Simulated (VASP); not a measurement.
# Pd (P6/mmm) in VASP: further runs

The runs below take Pd through single point, with PBEsol.

All numbers are computed with VASP 6.6.1; they aren't measurements. Logs are shortened: lines on timing, memory, paths and dates and some standing lists are left out, and cuts for length are marked.

## Step 1: The cell of the first run

It takes space group P6/mmm (No. 191, hexagonal). Conventional cell: a = 2.336 Å, b = 2.336 Å, c = 2.251 Å, α = 90.00°, β = 90.00°, γ = 120.00°. Within 3.0 Å of Pd (site symmetry 6/mmm) lie 8 Pd at 2.25 to 2.34 Å.

This isn't the form of Pd at room conditions, which is fcc.

## Step 2: Single point, PBEsol

INCAR reads:

```
  PREC = Accurate
  ENCUT = 500
  EDIFF = 1E-6
  ISMEAR = -1
  SIGMA = 0.05
  LREAL = False
  LASPH = True
  NELM = 120
  ALGO = Normal
  ISIF = 2
  LWAVE = False
  LCHARG = True
  GGA = PS
  LELF = True
  LVHAR = True
  NBANDS = 11
  GGA_COMPAT = False
```

KPOINTS reads:

```
regular mesh
0
Gamma
  19 19 17
```

POSCAR reads:

```
Pd
1.0
    2.3357228018      0.0000000000      0.0000000000
   -1.1678614009      2.0227952826      0.0000000000
    0.0000000000      0.0000000000      2.2505283324
Pd
1
Direct
    0.0000000000      0.0000000000      0.0000000000
```

Potentials or basis: VASP PAW PBE potentials, release 64 (Pd).

The run is started by

```bash
$ cat potpaw_PBE.64/Pd/POTCAR > POTCAR
$ mpirun -np 1 vasp_std > vasp.out
```

OUTCAR:

```text
PREC = Accurate
   ENCUT = 500
   EDIFF = 1E-6
   ISMEAR = -1
   LREAL = False
   LASPH = True
   NELM = 120
   ISIF = 2
   GGA = PS

 ion  position               nearest neighbor table
   1  0.000  0.000  0.000-

  LATTYP: Found a hexagonal cell.
 ALAT       =     2.3357228018
 C/A-ratio  =     0.9635254366

  Lattice vectors:

 A1 = (   2.3357228018,   0.0000000000,   0.0000000000)
 A2 = (  -1.1678614009,   2.0227952826,   0.0000000000)
 A3 = (   0.0000000000,   0.0000000000,   2.2505283324)

Analysis of symmetry for initial positions (statically):
=====================================================================
 Subroutine PRICEL returns:
 Original cell was already a primitive cell.

 Routine SETGRP: Setting up the symmetry group for a
 hexagonal supercell.

 Subroutine GETGRP returns: Found 24 space group operations
 (whereof 24 operations were pure point group operations)
 out of a pool of 24 trial point group operations.

The static configuration has the point symmetry D_6h.

Analysis of symmetry for dynamics (positions and initial velocities):
=====================================================================
 Subroutine PRICEL returns:
 Original cell was already a primitive cell.

 Routine SETGRP: Setting up the symmetry group for a
 hexagonal supercell.

 Subroutine GETGRP returns: Found 24 space group operations
 (whereof 24 operations were pure point group operations)
 out of a pool of 24 trial point group operations.

The dynamic configuration has the point symmetry D_6h.

 Subroutine INISYM returns: Found 24 space group operations
 (whereof 24 operations are pure point group operations),
 and found     1 'primitive' translations

----------------------------------------------------------------------------------------

                                     Primitive cell

  volume of cell :      10.6330

  direct lattice vectors                    reciprocal lattice vectors
     2.335722802  0.000000000  0.000000000     0.428132996  0.247182700  0.000000000
    -1.167861401  2.022795283  0.000000000     0.000000000  0.494365400  0.000000000
     0.000000000  0.000000000  2.250528332     0.000000000  0.000000000  0.444340107

  length of vectors
     2.335722802  2.335722802  2.250528332     0.494365401  0.494365400  0.444340107

  position of ions in fractional coordinates (direct lattice)
     0.000000000  0.000000000  0.000000000

  ion indices of the primitive-cell ions
   primitive index   ion index
                 1           1

----------------------------------------------------------------------------------------

 KPOINTS: regular mesh

Automatic generation of k-mesh.
 Grid dimensions read from file:
 generate k-points for:   19   19   17

 Generating k-lattice:

  Cartesian coordinates                     Fractional coordinates (reciprocal lattice)
     0.022533316  0.013009616  0.000000000     0.052631579  0.000000000  0.000000000
     0.000000000  0.026019232  0.000000000     0.000000000  0.052631579  0.000000000
     0.000000000  0.000000000  0.026137653     0.000000000  0.000000000  0.058823529

  Length of vectors
     0.026019232  0.026019232  0.026137653

  Shift w.r.t. Gamma in fractional coordinates (k-lattice)
     0.000000000  0.000000000  0.000000000

 Subroutine IBZKPT returns following result:
 ===========================================

 Found    360 irreducible k-points:

 Following reciprocal coordinates:
            Coordinates               Weight
  0.000000  0.000000  0.000000      1.000000
  0.052632 -0.000000  0.000000      6.000000
  0.105263 -0.000000  0.000000      6.000000
  0.157895 -0.000000  0.000000      6.000000
  0.210526 -0.000000  0.000000      6.000000
  0.263158 -0.000000  0.000000      6.000000
[... 16 lines left out ...]
  0.263158  0.105263  0.000000     12.000000
  0.315789  0.105263  0.000000     12.000000
 [... further k-points ...]
   k-points           NKPTS =    360   k-points in BZ     NKDIM =    360   number of bands    NBANDS=     11
   number of dos      NEDOS =    301   number of ions     NIONS =      1
   total plane-waves  NPLWV =   5184
   dimension x,y,z NGX =    18 NGY =   18 NGZ =   16
   dimension x,y,z NGXF=    36 NGYF=   36 NGZF=   32
   ions per type =               1
   NGX,Y,Z   is equivalent  to a cutoff of  12.81, 12.81, 11.82 a.u.
   NGXF,Y,Z  is equivalent  to a cutoff of  25.62, 25.62, 23.64 a.u.
 SYSTEM =  unknown system
   PREC   = accura    normal or accurate (medium, high low for compatibility)
   ISTART =      0    job   : 0-new  1-cont  2-samecut
   ICHARG =      2    charge: 1-file 2-atom 10-const
   ISPIN  =      1    spin polarized calculation?
   LNONCOLLINEAR =      F non collinear calculations
   LSORBIT =      F    spin-orbit coupling
   LASPH  =      T    aspherical Exc in radial PAW
   ENCUT  =  500.0 eV  36.75 Ry    6.06 a.u.   4.26  4.26  4.10*2*pi/ulx,y,z
   NELM   =    120;   NELMIN=  2; NELMDL= -5     # of ELM steps
   EDIFF  = 0.1E-05   stopping-criterion for ELM
   LREAL  =      F    real-space projection
   EDIFFG = 0.1E-04   stopping-criterion for IOM
   NSW    =      0    number of steps for IOM
   IBRION =     -1    ionic relax: 0-MD 1-quasi-New 2-CG
   NFREE  =      0    steps in history (QN), initial steepest desc. (CG)
   ISIF   =      2    stress and relaxation
   ISYM   =      2    0-nonsym 1-usesym 2-fastsym
   POTIM  = 0.5000    time-step for ionic-motion
   TEBEG  =    0.0;   TEEND  =   0.0 temperature during run
   PSTRESS=    0.0 pullay stress
   NELECT =      10.0000    total number of electrons
   NUPDOWN=      -1.0000    fix difference up-down
   EMIN   =  10.00;   EMAX   =-10.00  energy-range for DOS
   EFERMI =   0.00;   METHOD = LEGACY
   ISMEAR =    -1;   SIGMA  =   0.05  broadening in eV -4-tet -1-fermi 0-gaus
   EFERMI_NEDOS =   21; number of points for ismear=-14 and -15
   IALGO  =     38    algorithm
   IMIX   =      4    mixing-type and parameters
     AMIX     =   0.40;   BMIX     =  1.00
     AMIX_MAG =   1.60;   BMIX_MAG =  1.00
  volume/ion in A,a.u.               =      10.63        71.76
  Fermi-wavevector in a.u.,A,eV,Ry     =   1.603943  3.031013 35.002798  2.572633
  Thomas-Fermi vector in A             =   2.700526
   LORBIT       =      0    0 simple, 1 ext, 2 COOP (PROOUT), +10 PAW based schemes
   GGA     = PS    functional components
   LHFCALC =     F    Hartree Fock is set to
   AEXX    =    0.0000 exact exchange contribution
   IVDW    =     0    specifies the selected vdW correction
   LEPSILON=     F    determine dielectric tensor
   LRPA    =     F    only Hartree local field effects (RPA)
 non-spin polarized calculation
  energy-cutoff  :      500.00
  volume of cell :       10.63
 maximum number of plane-waves:       284
 NGX is ok and might be reduce to    18

 number of electron      10.0000000 magnetization

 number of electron       9.9999997 magnetization

 Free energy of the ion-electron system (eV)
  ---------------------------------------------------
  ext. energy  EPLUGINS =         0.00000000
  ---------------------------------------------------
  free energy    TOTEN  =        -3.66288654 eV

  energy without entropy =       -3.65655278  energy(sigma->0) =       -3.65971966

 E-fermi :  16.5321     XC(G=0): -15.4287

 val. band max:       16.5287675761   @ k =   0.0526   0.0526   0.0000
 cond. band min:      16.5323885281   @ k =   0.2632   0.2105   0.3529
 fundamental gap:      0.0036209520
 Fermi energy:        16.5321427431

 k-point     1 :       0.0000    0.0000    0.0000
  band No.  band energies     occupation
      1       6.3958      2.00000
      2       7.6921      2.00000
      3      11.4460      2.00000
      4      11.4460      2.00000
      5      16.8940      0.00144
      6      16.8940      0.00144
      7      33.4531      0.00000
      8      35.4079      0.00000
      9      41.0422      0.00000
     10      43.6136      0.00000
     11      43.6136      0.00000

 k-point     2 :       0.0526   -0.0000    0.0000
  band No.  band energies     occupation
      1       6.5424      2.00000
      2       7.7471      2.00000
      3      11.3382      2.00000
      4      11.5665      2.00000
      5      16.7666      0.01822
      6      16.8722      0.00222
      7      33.7135      0.00000
      8      35.6732      0.00000
      9      41.0040      0.00000
     10      42.6583      0.00000
     11      43.2055      0.00000

 k-point     3 :       0.1053   -0.0000    0.0000
  band No.  band energies     occupation
      1       6.9515      2.00000
      2       7.9131      2.00000
      3      11.0631      2.00000
      4      11.9230      2.00000
      5      16.4127      1.83197
      6      16.8094      0.00778
      7      34.3978      0.00000
      8      36.4328      0.00000
      9      40.4493      0.00000
     10      41.3641      0.00000
     11      42.1962      0.00000

 k-point     4 :       0.1579   -0.0000    0.0000
  band No.  band energies     occupation
      1       7.5080      2.00000
      2       8.1836      2.00000
      3      10.7824      2.00000
      4      12.4984      2.00000
      5      15.9026      1.99999
      6      16.7135      0.05180
      7      35.0676      0.00000
      8      37.5897      0.00000
      9      38.9617      0.00000
     10      40.9039      0.00000
     11      41.1971      0.00000

 k-point     5 :       0.2105   -0.0000    0.0000
  band No.  band energies     occupation
      1       8.0119      2.00000
      2       8.4286      2.00000
      3      10.8568      2.00000
      4      13.2623      2.00000
      5      15.3190      2.00000
      6      16.5960      0.43625
      7      34.5597      0.00000
      8      38.6169      0.00000
      9      39.0041      0.00000
     10      39.5040      0.00000
     11      41.1842      0.00000
[... 211 lines left out ...]
 k-point    21 :       0.1579    0.1053    0.0000
  band No.  band energies     occupation
      1       8.2543      2.00000
      2       8.8744      2.00000
      3      10.1942      2.00000
      4      13.9289      2.00000
      5      15.1707      2.00000
      6      16.4673      1.57048
      7      34.7657      0.00000
      8      36.2443      0.00000
      9      39.6417      0.00000
     10      41.1292      0.00000
     11      41.3967      0.00000

 k-point    22 :       0.2105    0.1053    0.0000
  band No.  band energies     occupation
      1       8.6270      2.00000
      2       8.8320      2.00000
      3      10.7445      2.00000
      4      14.6686      2.00000
      5      15.0458      2.00000
      6      16.3009      1.98058
      7      33.0229      0.00000
      8      35.3859      0.00000
      9      41.0769      0.00000
     10      41.1553      0.00000
     11      41.4101      0.00000

 k-point    23 :       0.2632    0.1053    0.0000
  band No.  band energies     occupation
      1       8.4507      2.00000
      2       8.9776      2.00000
      3      11.8245      2.00000
      4      14.2129      2.00000
      5      16.1411      1.99920
      6      16.2748      1.98844
      7      31.0843      0.00000
      8      34.4568      0.00000
      9      40.3147      0.00000
     10      41.1448      0.00000
     11      42.5688      0.00000

 k-point    24 :       0.3158    0.1053    0.0000
  band No.  band energies     occupation
      1       8.0853      2.00000
      2       9.2822      2.00000
      3      12.9902      2.00000
      4      13.8410      2.00000
      5      16.0051      1.99995
      6      17.5153      0.00000
      7      29.2532      0.00000
      8      33.4858      0.00000
      9      39.3093      0.00000
     10      41.1194      0.00000
     11      43.6106      0.00000

 [... further k-points ...]

------------------------ aborting loop because EDIFF is reached ----------------------------------------

  FORCE on cell =-STRESS in cart. coord.  units (eV):
  Direction    XX          YY          ZZ          XY          YZ          ZX
  --------------------------------------------------------------------------------------
  -------------------------------------------------------------------------------------
  Total       12.5323727     12.5323727     12.3795422     -0.0000000     -0.0000000     -0.0000000
  in kB     1888.3659736   1888.3659737   1865.3376195     -0.0000000     -0.0000000     -0.0000000
  external PRESSURE =    1880.6898556 kB  Pullay stress =       0.0000000 kB

 VOLUME and BASIS-vectors are now :
 -----------------------------------------------------------------------------
  energy-cutoff  :      500.00
  volume of cell :       10.63
      direct lattice vectors                 reciprocal lattice vectors
     2.335722802  0.000000000  0.000000000     0.428132996  0.247182700  0.000000000
    -1.167861401  2.022795283  0.000000000     0.000000000  0.494365400  0.000000000
     0.000000000  0.000000000  2.250528332     0.000000000  0.000000000  0.444340107

 POSITION                                       TOTAL-FORCE (eV/Angst)
 -----------------------------------------------------------------------------------
      0.00000      0.00000      0.00000        -0.000000      0.000000      0.000000
 -----------------------------------------------------------------------------------
    total drift:                               -0.000000      0.000000      0.000000

  FREE ENERGIE OF THE ION-ELECTRON SYSTEM (eV)
  ---------------------------------------------------
  free  energy   TOTEN  =        -3.6628865363 eV

  energy  without entropy=       -3.6565527772  energy(sigma->0) =       -3.65971966
```

It took 28 s on 1 thread of Intel Xeon 8259CL, shared host; peak memory 0.15 GiB.

Results:

```
Free energy            : -3.6629 eV
Pressure               : 188.1 GPa
Band gap on the k mesh : zero (bands 5 and 6 overlap by 4.45 eV)
```

Stress tensor (GPa, compression positive):
```
188.84   0.00   0.00
  0.00 188.84   0.00
  0.00   0.00 186.53
```

Levels at points of the mesh, in eV from the Fermi level:
| k point | band 1 | band 2 | band 3 | band 4 | band 5 | band 6 | band 7 | band 8 | band 9 | band 10 |
| --- | --- | --- | --- | --- | --- | --- | --- | --- | --- | --- |
| (0.00, 0.00, 0.00) | -10.14 | -8.84 | -5.09 | -5.09 | 0.36 | 0.36 | 16.92 | 18.88 | 24.51 | 27.08 |

Caveat: the cell stands under pressure; the PAW data sets were made with another functional, which shifts forces and pressure a little.

[end of part 1 of 2]
